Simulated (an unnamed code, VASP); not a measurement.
## VN2: VASP beside the unnamed code

```xyz
6
Lattice="-2.1507 2.1507 2.4914 2.1507 -2.1507 2.4914 2.1507 2.1507 -2.4914" Properties=species:S:1:pos:R:3 pbc="T T T"
V     0.0000    0.0000    1.2457
V     0.0000    0.0000    3.7370
N     2.6391    0.4884    0.0000
N     1.6624    0.4884    2.4914
N    -0.4884    1.6624    2.4914
N     0.4884    1.6624    0.0000
```

Alike in both runs: functional PBE; k mesh 11 × 11 × 11; occupations fermi-dirac, width 0.05 eV; collinear spin.

The unnamed code relaxed the structure, and its values are those at the end. VASP's run is a single point on that final structure, the one shown.

|  | VASP | unnamed code |
| --- | --- | --- |
| version | VASP 6.6.1 | unnamed code |
| potentials or method | VASP PAW PBE potentials, release 64 (V_sv, N) | plane-wave PAW, scalar-relativistic |
| plane-wave cutoff (eV) | 520 | 420 |
| valence electrons in the cell | 46 | 46 |

|  | VASP | unnamed code | unnamed code less VASP |
| --- | --- | --- | --- |
| pressure (GPa) | 0.7 | 0.1 | -0.68 |
| rms of the force components (eV/Å) | 0.030 | 0.008 | -0.0222 |
| net moment per atom (μB) | 0.00 | 0.00 | 0.000 |

With one functional, cell and mesh, what is left measures potentials, basis and numerics. The unnamed code's warnings: seeded moment not kept, stress scf threshold loose.

Time and hardware:

- unnamed code: 130 s of wall time on 1 thread of an Arm Neoverse N1, started by `dft run input.yaml --threads 1 --pin off --max-ram 3072MiB --backend cpu --events-out ev --progress --plain --runs-dir out`.

Each run was timed once on a shared host, so it is rough. The unnamed code's time covers its whole relaxation, of 4 steps. The unnamed code was a development build. These times show the scale of the cost.
